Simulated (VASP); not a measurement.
BaBr:

```xyz
2
Lattice="0.0000 3.5529 3.5529 3.5529 0.0000 3.5529 3.5529 3.5529 0.0000" Properties=species:S:1:pos:R:3 pbc="T T T"
Ba    5.3293    5.3293    5.3293
Br    0.0000    0.0000    0.0000
```

The cell was generated, and may not be a known phase.

- Program: VASP 6.6.1
- Task: relaxation of cell and atoms
- Functional: PBE
- Potentials or basis: VASP PAW PBE potentials, release 64 (Ba_sv, Br)
- Cutoff: 500 eV
- k mesh: 4 × 4 × 4
- Occupations: gaussian, width 0.1 eV
- Spin: no spin polarisation

At the start: pressure 4.4 GPa; volume 44.85 Å³/atom.

Task: How do energy, volume and symmetry change on relaxing?

Result: Over 3 steps the energy falls by 115.2 meV/atom and the volume is 54.85 Å³/atom (+22.3 %); space group F-43m (No. 216, to 0.1 Å) before and after.

The path:
```tsv
step	energy change (eV)	largest force (eV/Å)	pressure (GPa)	volume (Å³)
1	0.0000	0.0000	4.45	89.70
2	-0.2278	0.0000	0.36	106.86
3	-0.2303	0.0000	-0.06	109.69
```

Final structure:
```cif
data_structure
_symmetry_space_group_name_H-M 'P 1'
_symmetry_Int_Tables_number 1
_cell_length_a 5.3731
_cell_length_b 5.3731
_cell_length_c 5.3731
_cell_angle_alpha 60.000
_cell_angle_beta 60.000
_cell_angle_gamma 60.000
_cell_volume 109.69
loop_
_atom_site_label
_atom_site_type_symbol
_atom_site_fract_x
_atom_site_fract_y
_atom_site_fract_z
_atom_site_occupancy
Ba1 Ba 0.75000 0.75000 0.75000 1
Br1 Br 0.00000 0.00000 0.00000 1
```

Caveat: the k points lie up to 0.36 Å⁻¹ apart in the final cell, too coarse for converged energies and pressures of a metal; the volume moved by over 15 % at a fixed basis, so the end points are rough; an odd number of electrons without spin polarisation forces a metal; a magnetic or distorted state may lie lower.

The PBE cell relaxation behind this (2 atoms in its input) took 40 s of wall time on one MPI rank of Intel Xeon 8481C. The command was `mpirun -np 1 vasp_std > vasp.out`. The host was shared with other jobs.
